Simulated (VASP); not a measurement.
# W (Im-3m) in VASP: a series of runs

Runs on W. Level: PBEsol. Tasks: elastic constants.

Program: VASP 6.6.1. These are calculated values, not measurements. Logs are shortened: lines on timing, memory, paths and dates and some standing lists are left out, and cuts for length are marked.

## Step 1: The cell of the first run

The structure is cubic, space group Im-3m (No. 229). The conventional cell has a = 3.110 Å, b = 3.110 Å, c = 3.110 Å, α = 90.00°, β = 90.00°, γ = 90.00°. W (site symmetry m-3m) has 14 W at 2.69 to 3.11 Å within 3.6 Å.

## Step 2: Elastic constants, PBEsol

Contents of INCAR:

```
SYSTEM = W
PREC = Accurate ; ENCUT = 600
EDIFF = 1E-8 ; ISMEAR = -1
SIGMA = 0.15 ; LREAL = .FALSE.
LASPH = .TRUE. ; NELM = 60
ALGO = Normal ; ISIF = 3
LWAVE = .FALSE. ; LCHARG = .FALSE.
GGA = PS ; NBANDS = 13
IBRION = 6 ; NFREE = 2
POTIM = 0.015 ; NSW = 1
```

Contents of KPOINTS:

```
regular mesh
0
G
  20 20 20
  0 0 0
```

Contents of POSCAR:

```
W
1.0
   -1.5548730616      1.5548730616      1.5548730616
    1.5548730616     -1.5548730616      1.5548730616
    1.5548730616      1.5548730616     -1.5548730616
W
1
Direct
    0.0000000000      0.0000000000      0.0000000000
```

Potentials or basis: VASP PAW PBE potentials, release 64 (W_sv).

Run with:

```
$ cat potpaw_PBE.64/W_sv/POTCAR > POTCAR
$ mpirun -np 1 vasp_std > vasp.out
```

OUTCAR:

```text
SYSTEM = W
   PREC = Accurate
   ENCUT = 600
   EDIFF = 1E-8
   ISMEAR = -1
   LREAL = .FALSE.
   LASPH = .TRUE.
   NELM = 60
   ISIF = 3
   GGA = PS
   IBRION = 6
   NFREE = 2
   POTIM = 0.015
   NSW = 1

 ion  position               nearest neighbor table
   1  0.000  0.000  0.000-

  LATTYP: Found a body centered cubic cell.
 ALAT       =     3.1097461232

  Lattice vectors:

 A1 = (  -1.5548730616,   1.5548730616,   1.5548730616)
 A2 = (   1.5548730616,  -1.5548730616,   1.5548730616)
 A3 = (   1.5548730616,   1.5548730616,  -1.5548730616)

Analysis of symmetry for initial positions (statically):
=====================================================================
 Subroutine PRICEL returns:
 Original cell was already a primitive cell.

 Routine SETGRP: Setting up the symmetry group for a
 body centered cubic supercell.

 Subroutine GETGRP returns: Found 48 space group operations
 (whereof 48 operations were pure point group operations)
 out of a pool of 48 trial point group operations.

The static configuration has the point symmetry O_h .

Analysis of symmetry for dynamics (positions and initial velocities):
=====================================================================
 Subroutine PRICEL returns:
 Original cell was already a primitive cell.

 Routine SETGRP: Setting up the symmetry group for a
 body centered cubic supercell.

 Subroutine GETGRP returns: Found 48 space group operations
 (whereof 48 operations were pure point group operations)
 out of a pool of 48 trial point group operations.

The dynamic configuration has the point symmetry O_h .

 Subroutine INISYM returns: Found 48 space group operations
 (whereof 48 operations are pure point group operations),
 and found     1 'primitive' translations

----------------------------------------------------------------------------------------

                                     Primitive cell

  volume of cell :      15.0364

  direct lattice vectors                    reciprocal lattice vectors
    -1.554873062  1.554873062  1.554873062     0.000000000  0.321569659  0.321569659
     1.554873062 -1.554873062  1.554873062     0.321569659  0.000000000  0.321569659
     1.554873062  1.554873062 -1.554873062     0.321569659  0.321569659  0.000000000

  length of vectors
     2.693119142  2.693119142  2.693119142     0.454768173  0.454768173  0.454768173

  position of ions in fractional coordinates (direct lattice)
     0.000000000  0.000000000  0.000000000

  ion indices of the primitive-cell ions
   primitive index   ion index
                 1           1

----------------------------------------------------------------------------------------

 KPOINTS: regular mesh

Automatic generation of k-mesh.
 Grid dimensions read from file:
 generate k-points for:   20   20   20

 Generating k-lattice:

  Cartesian coordinates                     Fractional coordinates (reciprocal lattice)
     0.000000000  0.016078483  0.016078483     0.050000000  0.000000000  0.000000000
     0.016078483  0.000000000  0.016078483     0.000000000  0.050000000  0.000000000
     0.016078483  0.016078483  0.000000000     0.000000000  0.000000000  0.050000000

  Length of vectors
     0.022738409  0.022738409  0.022738409

  Shift w.r.t. Gamma in fractional coordinates (k-lattice)
     0.000000000  0.000000000  0.000000000

 Subroutine IBZKPT returns following result:
 ===========================================

 Found    256 irreducible k-points:

 Following reciprocal coordinates:
            Coordinates               Weight
  0.000000  0.000000  0.000000      1.000000
  0.050000  0.000000  0.000000     12.000000
  0.100000  0.000000  0.000000     12.000000
  0.150000  0.000000  0.000000     12.000000
  0.200000  0.000000  0.000000     12.000000
  0.250000  0.000000  0.000000     12.000000
[... 16 lines left out ...]
  0.200000  0.100000 -0.000000     48.000000
  0.250000  0.100000  0.000000     48.000000
 [... further k-points ...]
   k-points           NKPTS =    256   k-points in BZ     NKDIM =    256   number of bands    NBANDS=     13
   number of dos      NEDOS =    301   number of ions     NIONS =      1
   total plane-waves  NPLWV =  13824
[... 23 lines left out ...]
   POTIM  = 0.0150    time-step for ionic-motion
   TEBEG  =    0.0;   TEEND  =   0.0 temperature during run
   PSTRESS=    0.0 pullay stress
   NELECT =      14.0000    total number of electrons
   NUPDOWN=      -1.0000    fix difference up-down
   EMIN   =  10.00;   EMAX   =-10.00  energy-range for DOS
   EFERMI =   0.00;   METHOD = LEGACY
   ISMEAR =    -1;   SIGMA  =   0.15  broadening in eV -4-tet -1-fermi 0-gaus
   EFERMI_NEDOS =   21; number of points for ismear=-14 and -15
   IALGO  =     38    algorithm
   IMIX   =      4    mixing-type and parameters
     AMIX     =   0.40;   BMIX     =  1.00
     AMIX_MAG =   1.60;   BMIX_MAG =  1.00
  volume/ion in A,a.u.               =      15.04       101.47
  Fermi-wavevector in a.u.,A,eV,Ry     =   1.598586  3.020889 34.769362  2.555476
  Thomas-Fermi vector in A             =   2.696012
   LORBIT       =      0    0 simple, 1 ext, 2 COOP (PROOUT), +10 PAW based schemes
   GGA     = PS    functional components
   LHFCALC =     F    Hartree Fock is set to
   AEXX    =    0.0000 exact exchange contribution
   IVDW    =     0    specifies the selected vdW correction
   LEPSILON=     F    determine dielectric tensor
   LRPA    =     F    only Hartree local field effects (RPA)
 finite differences with symmetry
 non-spin polarized calculation
  energy-cutoff  :      600.00
  volume of cell :       15.04
 maximum number of plane-waves:       531
 NGX is ok and might be reduce to    24
   NGX = 11   NGY = 11   NGZ = 11

--------------------------------------- Ionic step        1  -------------------------------------------

 number of electron      13.9999998 magnetization

 Free energy of the ion-electron system (eV)
  ---------------------------------------------------
  ext. energy  EPLUGINS =         0.00000000
  ---------------------------------------------------
  free energy    TOTEN  =       -13.79080228 eV

  energy without entropy =      -13.75809748  energy(sigma->0) =      -13.77444988

------------------------ aborting loop because EDIFF is reached ----------------------------------------

  FORCE on cell =-STRESS in cart. coord.  units (eV):
  Direction    XX          YY          ZZ          XY          YZ          ZX
  --------------------------------------------------------------------------------------
  -------------------------------------------------------------------------------------
  Total        1.4997058      1.4997058      1.4997058      0.0000000     -0.0000000      0.0000000
  in kB      159.7981904    159.7981904    159.7981904      0.0000000     -0.0000000      0.0000000
  external PRESSURE =     159.7981904 kB  Pullay stress =       0.0000000 kB
[... 86 lines left out ...]
  FREE ENERGIE OF THE ION-ELECTRON SYSTEM (eV)
  ---------------------------------------------------
  free  energy   TOTEN  =       -13.7613131643 eV

  energy  without entropy=      -13.7284972100  energy(sigma->0) =      -13.74490519

[... ionic steps 4 to 12 ...]

--------------------------------------- Ionic step       13  -------------------------------------------

 number of electron      13.9999999 magnetization

------------------------ aborting loop because EDIFF is reached ----------------------------------------
[... 65 lines left out ...]
--------------------------------------- Ionic step       15  -------------------------------------------

 number of electron      14.0000000 magnetization

 Free energy of the ion-electron system (eV)
  ---------------------------------------------------
  ext. energy  EPLUGINS =         0.00000000
  ---------------------------------------------------
  free energy    TOTEN  =       -13.79080277 eV

  energy without entropy =      -13.75809797  energy(sigma->0) =      -13.77445037

 E-fermi :  12.0641     XC(G=0): -14.0623

 val. band max:       12.0424837475   @ k =  -0.4500   0.4500   0.0500
 cond. band min:      12.0697474353   @ k =  -0.2500   0.3500   0.1500
 fundamental gap:      0.0272636879
 Fermi energy:        12.0640619408

 k-point     1 :       0.0000    0.0000    0.0000
  band No.  band energies     occupation
      1     -62.0261      2.00000
      2     -25.4975      2.00000
      3     -25.4975      2.00000
      4     -25.4975      2.00000
      5       2.1103      2.00000
      6      10.7244      1.99974
      7      10.7244      1.99974
      8      10.7244      1.99974
      9      14.4158      0.00000
     10      14.4158      0.00000
     11      26.7108      0.00000
     12      26.7108      0.00000
     13      26.7108      0.00000
[... 354 lines left out ...]
  band No.  band energies     occupation
      1     -61.9081      2.00000
      2     -26.5496      2.00000
      3     -25.8441      2.00000
      4     -25.5589      2.00000
      5       5.5314      2.00000
      6       8.9702      2.00000
      7       9.8180      2.00000
      8      13.6336      0.00006
      9      15.1026      0.00000
     10      15.4747      0.00000
     11      26.4420      0.00000
     12      28.2557      0.00000
     13      32.2610      0.00000

 [... further k-points ...]
[... 5 lines left out ...]
  --------------------------------------------------------------------------------------
  -------------------------------------------------------------------------------------
  Total        1.4997087      1.4997087      1.4997087     -0.0000000      0.0000000      0.0000000
  in kB      159.7984958    159.7984958    159.7984958     -0.0000000      0.0000000      0.0000000
  external PRESSURE =     159.7984958 kB  Pullay stress =       0.0000000 kB
[... 16 lines left out ...]
  FREE ENERGIE OF THE ION-ELECTRON SYSTEM (eV)
  ---------------------------------------------------
  free  energy   TOTEN  =       -13.7908027686 eV

  energy  without entropy=      -13.7580979651  energy(sigma->0) =      -13.77445037

 INTERNAL STRAIN TENSORS FROM STRAINED CELLS
 ============================================

 INTERNAL STRAIN TENSOR FOR ION    1 for displacements in x,y,z  (eV/Angst):
          X           Y           Z          XY          YZ          ZX
  --------------------------------------------------------------------------------
  x     0.00000     0.00000    -0.00000     0.00000     0.00000     0.00000
  y    -0.00000     0.00000    -0.00000    -0.00000     0.00000     0.00000
  z     0.00000     0.00000     0.00000    -0.00000     0.00000     0.00000

 INTERNAL STRAIN TENSORS FROM DISPLACED ATOMS
 ============================================

 INTERNAL STRAIN TENSOR FOR ION    1 for displacements in x,y,z  (eV/Angst):
          X           Y           Z          XY          YZ          ZX
  --------------------------------------------------------------------------------
  x     0.00000     0.00000     0.00000     0.00000     0.00000     0.00000
  y     0.00000     0.00000     0.00000     0.00000     0.00000     0.00000
  z     0.00000     0.00000     0.00000     0.00000     0.00000     0.00000

 Eigenvectors and eigenvalues of the dynamical matrix
 ----------------------------------------------------

   1 f  =    0.000000 THz     0.000000 2PiTHz    0.000000 cm-1     0.000000 meV
             X         Y         Z           dx          dy          dz
      0.000000  0.000000  0.000000    -0.500000   -0.500000   -0.707107

   2 f  =    0.000000 THz     0.000000 2PiTHz    0.000000 cm-1     0.000000 meV
             X         Y         Z           dx          dy          dz
      0.000000  0.000000  0.000000     0.707107   -0.707107    0.000000

   3 f  =    0.000000 THz     0.000000 2PiTHz    0.000000 cm-1     0.000000 meV
             X         Y         Z           dx          dy          dz
      0.000000  0.000000  0.000000    -0.500000   -0.500000    0.707107

--------------------------------------------------------------------------------------------------------

 ELASTIC MODULI CONTR FROM IONIC RELAXATION (kBar)
 Direction    XX          YY          ZZ          XY          YZ          ZX
 --------------------------------------------------------------------------------
 XX           0.0000      0.0000      0.0000      0.0000      0.0000      0.0000
 YY           0.0000      0.0000      0.0000      0.0000      0.0000      0.0000
 ZZ           0.0000      0.0000      0.0000      0.0000      0.0000      0.0000
 XY           0.0000      0.0000      0.0000      0.0000      0.0000      0.0000
 YZ           0.0000      0.0000      0.0000      0.0000      0.0000      0.0000
 ZX           0.0000      0.0000      0.0000      0.0000      0.0000      0.0000
 --------------------------------------------------------------------------------

 TOTAL ELASTIC MODULI (kBar)
 Direction    XX          YY          ZZ          XY          YZ          ZX
 --------------------------------------------------------------------------------
 XX        6257.6351   2486.5681   2486.5681      0.0000     -0.0000     -0.0000
 YY        2486.5681   6257.6351   2486.5681      0.0000      0.0000     -0.0000
 ZZ        2486.5681   2486.5681   6257.6351     -0.0000      0.0000     -0.0000
 XY           0.0000      0.0000     -0.0000   1786.0419      0.0000      0.0000
 YZ          -0.0000      0.0000      0.0000      0.0000   1786.0419      0.0000
 ZX          -0.0000     -0.0000     -0.0000      0.0000      0.0000   1786.0419
 --------------------------------------------------------------------------------
```

Wall time 57 min (1 thread of Oxide Virtual Turin-like, shared host); peak memory 0.84 GiB.

What came out:

| Property | Result |
| --- | --- |
| Elastic constants C11, C12, C44 | 642, 265, 179 GPa |
| Voigt bulk modulus | 390 GPa |

Elastic tensor in Voigt notation (GPa, in the Cartesian axes of the cell as first typed):
```
642 265 265   0   0   0
265 642 265   0   0   0
265 265 642   0   0   0
  0   0   0 179   0   0
  0   0   0   0 179   0
  0   0   0   0   0 179
```

Clamped-ion elastic tensor (GPa):
```
642 265 265   0   0   0
265 642 265   0   0   0
265 265 642   0   0   0
  0   0   0 179   0   0
  0   0   0   0 179   0
  0   0   0   0   0 179
```

On the elastic constants: the cell is under a pressure of 16.0 GPa, the mean of the first three numbers on OUTCAR's first "in kB" line. VASP's IBRION = 6 tables leave the pressure out of the nine constants of the upper-left block (C11, C12, …, C33). This is a convention, and it matters only for a stressed cell: the moduli and the test of stability need the slopes of stress against strain, which include it. So 16.0 GPa was added to those nine, and the others, such as C44, are unchanged. That makes C11 642 GPa in place of 626, and the Voigt bulk modulus 390 GPa in place of 374. The table in the OUTCAR excerpt is as VASP printed it.

Caveat: the cell is under stress, which shifts elastic constants; the PAW data sets were made with another functional, which shifts forces and pressure a little; spin-orbit coupling is left out, which moves the levels of the heavy elements.

## Step 3: Elastic constants, PBEsol

This run uses another cell than the first one, of 15.55 Å³/atom.

Contents of INCAR:

```
  PREC = Accurate
  ENCUT = 600
  EDIFF = 1E-8
  ISMEAR = -1
  SIGMA = 0.15
  LREAL = False
  LASPH = True
  NELM = 60
  ALGO = Normal
  ISIF = 3
  LWAVE = False
  LCHARG = True
  GGA = PS
  IBRION = 6
  NFREE = 2
  POTIM = 0.015
  NSW = 1
```

Contents of KPOINTS:

```
regular mesh
0
Gamma
  20 20 20
```

Contents of POSCAR:

```
W
1.0
   -1.5723197737      1.5723197737      1.5723197737
    1.5723197737     -1.5723197737      1.5723197737
    1.5723197737      1.5723197737     -1.5723197737
W
1
Direct
    0.0000000000      0.0000000000      0.0000000000
```

Potentials or basis: VASP PAW PBE potentials, release 64 (W_sv).

Run with:

```
$ cat potpaw_PBE.64/W_sv/POTCAR > POTCAR
$ mpirun -np 1 vasp_std > vasp.out
```

It took 48 min on 1 thread of Oxide Virtual Turin-like, shared host; peak memory 0.77 GiB.

The run converged. Its results:

| Property | Result |
| --- | --- |
| Elastic constants C11, C12, C44 | 573, 225, 159 GPa |
| Voigt bulk modulus | 341 GPa |

Elastic tensor in Voigt notation (GPa, in the Cartesian axes of the cell as first typed):
```
573 225 225   0   0   0
225 573 225   0   0   0
225 225 573   0   0   0
  0   0   0 159   0   0
  0   0   0   0 159   0
  0   0   0   0   0 159
```

Clamped-ion elastic tensor (GPa):
```
573 225 225   0   0   0
225 573 225   0   0   0
225 225 573   0   0   0
  0   0   0 159   0   0
  0   0   0   0 159   0
  0   0   0   0   0 159
```

On the elastic constants: here the cell is under a pressure of 3.8 GPa, so 3.8 GPa was added to the nine constants of the upper-left block (C11, C12, …, C33). That makes C11 573 GPa in place of 569, and the Voigt bulk modulus 341 GPa in place of 337.

Caveat: the cell is under stress, which shifts elastic constants; the PAW data sets were made with another functional, which shifts forces and pressure a little; spin-orbit coupling is left out, which moves the levels of the heavy elements.
